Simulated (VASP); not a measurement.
## Cs7In2Sb2Cl24 (a cell with a defect): single point with PBEsol

The system is Cs7In2Sb2Cl24 (a cell with a defect).

```
Cs In Sb Cl
1.0
    -7.83050   -7.83050    0.00000
     7.83050   -7.83050    0.00000
     0.00000    0.00000   10.88561
Cs In Sb Cl
7 2 2 24
Direct
  0.34071 0.69859 0.73336
  0.19909 0.28705 0.21391
  0.29644 0.72906 0.19011
  0.70640 0.18852 0.79265
  0.76313 0.77226 0.25553
  0.69689 0.26338 0.26126
  0.75502 0.70261 0.76969
  0.53179 0.47550 0.01550
  0.01197 0.97647 0.92354
  0.99960 0.57021 0.49459
  0.46106 0.01443 0.54182
  0.53825 0.49707 0.78919
  0.02291 0.68648 0.30639
  0.78605 0.61294 0.48954
  0.30550 0.48680 0.03093
  0.03418 0.74903 0.60089
  0.99547 0.15826 0.02975
  0.46154 0.47823 0.26831
  0.96224 0.47310 0.68868
  0.20975 0.50866 0.49032
  0.75479 0.43505 0.00808
  0.93184 0.36906 0.37939
  0.05676 0.72947 0.97267
  0.97007 0.06996 0.72092
  0.41483 0.09676 0.34450
  0.26202 0.96305 0.57194
  0.80191 0.92949 0.93550
  0.41787 0.21289 0.62143
  0.53579 0.70402 0.03303
  0.06858 0.03324 0.19322
  0.51500 0.94131 0.74587
  0.67779 0.09360 0.49996
  0.22182 0.96685 0.86809
  0.49711 0.81638 0.44661
  0.52253 0.26004 0.04512
```

```json
{
  "Program": "VASP 6.6.1",
  "Task": "single point",
  "Functional": "PBEsol",
  "Potentials or basis": "VASP PAW PBE potentials, release 64 (Cs_sv, In_d, Sb, Cl)",
  "Cutoff": "400 eV",
  "k mesh": "1 × 1 × 1",
  "Occupations": "fermi-dirac, width 0.05 eV",
  "Spin": "no spin polarisation",
  "Dipole correction": "no",
  "Further INCAR settings": "LREAL = Auto; ALGO = Normal; EDIFF = 1e-06; NBANDS = 156"
}
```

The pressure is 0.6 GPa and the largest force is 2.678 eV/Å. The band gap on the k mesh is zero (an odd number of electrons rules out a gap without spin polarisation).

Forces on the atoms (eV/Å):
```
Cs   0.361  0.472  0.248
Cs  -0.028 -0.500  0.229
Cs   0.341 -0.062  0.087
Cs   0.314 -0.220  0.170
Cs   0.760  0.100 -0.812
Cs   0.118 -0.043  0.085
Cs  -0.227  0.088  0.357
In   0.571 -0.032  0.465
In  -2.237  0.719 -1.285
Sb  -0.996  1.093 -0.089
Sb   0.437 -1.278 -0.125
Cl  -0.287  0.227 -0.233
Cl  -0.643  0.212  0.099
Cl   0.023  0.365 -0.079
Cl   0.167  0.058 -0.863
Cl   0.263 -0.563  0.245
Cl   1.888 -1.027 -0.090
Cl  -0.414 -0.521 -0.001
Cl  -0.177 -0.063 -0.324
Cl   0.393  0.221 -0.149
Cl   0.257 -0.406  0.181
Cl   0.215 -1.422  0.591
Cl   0.889 -0.371  0.014
Cl  -0.064  0.049 -0.059
Cl  -0.260  0.046 -0.370
Cl   0.175  0.606 -0.125
Cl   0.413  0.393  0.700
Cl  -0.525  0.036  0.091
Cl  -0.416 -0.351 -0.178
Cl  -0.906  0.686  0.903
Cl  -0.130 -0.287 -0.429
Cl  -0.119  1.202  0.374
Cl  -0.015 -0.087  0.478
Cl   0.010 -0.372  0.299
Cl  -0.151  1.032 -0.406
```

Stress tensor (GPa, compression positive):
```
 0.37  0.14 -0.37
 0.14  0.74 -0.36
-0.37 -0.36  0.82
```

Levels at points of the mesh, in eV from the Fermi level:
```tsv
k point	band 131	band 132	band 133	band 134	band 135	band 136	band 137	band 138
(0.00, 0.00, 0.00)	-0.57	-0.27	-0.17	0.00	0.17	0.35	2.99	3.38
```

Wall time 4.1 min on 1 thread of Intel(R) Xeon(R) Platinum 8259CL CPU @ 2.50GHz (Skylake/Cascade Lake), with other jobs on the host, peak memory 0.75 GiB.

Caveat: the k points lie up to 0.58 Å⁻¹ apart, too coarse for converged energies and pressures of a metal; the PAW data sets were made with another functional, which shifts forces and pressure a little; spin-orbit coupling is left out, which moves the levels of the heavy elements; an odd number of electrons without spin polarisation forces a metal; a magnetic or distorted state may lie lower.
